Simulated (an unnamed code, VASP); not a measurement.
**BN: VASP beside the unnamed code**

```
B N
1.0
     2.51909    0.00000    0.00000
    -1.25955    2.18160    0.00000
     0.00000    0.00000    4.25555
B N
2 2
Direct
  0.66667 0.33333 0.00000
  0.33333 0.66667 0.50000
  0.66667 0.33333 0.37500
  0.33333 0.66667 0.87500
```

Alike in both runs: task single point; functional PBE; dispersion D4; k mesh 12 × 12 × 6; occupations gaussian, width 0.05 eV; no spin polarisation.

```csv
,VASP,unnamed code
version,VASP 6.6.1,unnamed code
potentials or method,"VASP PAW PBE potentials, release 64 (B, N), cutoff 600 eV","plane waves, PAW"
valence electrons in the cell,16,16
```

|  | VASP | unnamed code | unnamed code less VASP |
| --- | --- | --- | --- |
| pressure (GPa) | 2.5 | 2.5 | +0.01 |
| traceless stress, the component that is largest in VASP (GPa) | -14.01 | -13.93 | +0.088 |

The unnamed code's warnings: structure snapped to symmetry.
